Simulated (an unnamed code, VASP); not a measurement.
One calculation of CO, two programs

The input INCAR:

```
SYSTEM = CO
PREC     = Accurate       ! precision mode
ENCUT    = 520            ! plane-wave cutoff, eV
EDIFF    = 1E-6           ! SCF threshold, eV
ISMEAR   = 0              ! smearing method
SIGMA    = 0.01           ! smearing width, eV
LREAL    = .FALSE.        ! projectors in reciprocal space
LASPH    = .TRUE.         ! aspherical terms in the spheres
NELM     = 120            ! most SCF steps
ALGO     = Normal         ! electronic algorithm
ISIF     = 2              ! what is computed and relaxed
LWAVE    = .FALSE.        ! write WAVECAR
LCHARG   = .TRUE.         ! write CHGCAR
GGA      = CA             ! functional
LELF     = .TRUE.         ! ELF
LVHAR    = .TRUE.       
NBANDS   = 12             ! bands
GGA_COMPAT= .FALSE.      
NELMDL   = -8
```

The input KPOINTS:

```
Automatic mesh
0
G
  1 1 1
  0 0 0
```

Contents of POSCAR:

```
CO
1.0
   12.0000000000      0.0000000000      0.0000000000
    0.0000000000     12.5000000000      0.0000000000
    0.0000000000      0.0000000000     13.0000000000
O C
1 1
Direct
    0.5000000000      0.5000000000      0.5436613300
    0.5000000000      0.5000000000      0.4563386700
```

Input for the unnamed code:

```yaml
crystal:
  lattice:
    - [12.0, 0.0, 0.0]
    - [0.0, 12.5, 0.0]
    - [0.0, 0.0, 13.0]
  atoms:
    - { symbol: O, position: [0.5, 0.5, 0.54366133] }
    - { symbol: C, position: [0.5, 0.5, 0.45633867] }
scf:
  occupations: { method: gaussian, width: 0.01 }
output:
  forces: true
hamiltonian:
  xc: lda
kpoints:
  mp_grid: { grid: [1, 1, 1] }
```

Alike in both runs: task single point; functional LDA; k mesh 1 × 1 × 1; occupations gaussian, width 0.01 eV; no spin polarisation.

|  | VASP | unnamed code |
| --- | --- | --- |
| version | VASP 6.6.1 | unnamed code |
| potentials or method | VASP PAW LDA potentials, release 64 (O, C) | scalar-relativistic, plane waves, PAW |
| plane-wave cutoff (eV) | 520 | 420 |
| valence electrons in the cell | 10 | 10 |

|  | VASP | unnamed code | unnamed code less VASP |
| --- | --- | --- | --- |
| rms of the force components (eV/Å) | 0.013 | 0.640 | +0.6271 |

LDA's correlation is that of Perdew and Zunger in VASP and of Perdew and Wang (1992) in the unnamed code. Atom by atom the forces differ by 0.627 eV/Å (rms over components). One of these differences is far larger than is usual between the two programs; its cause wasn't traced.

Noted on VASP's run: the standard files for N, O and F lose accuracy on very short bonds.

How long it took:

- unnamed code: 0.94 s of wall time on 4 threads of an Arm Neoverse V1, started by `dft run input.yaml --threads 4 --pin off --max-ram 12288MiB --backend cpu --events-out ev --progress --plain --runs-dir out`.

Each time is that of a single run on a host shared with other jobs, which can slow it. A run may also have computed things that aren't shown. The unnamed code was a development build.
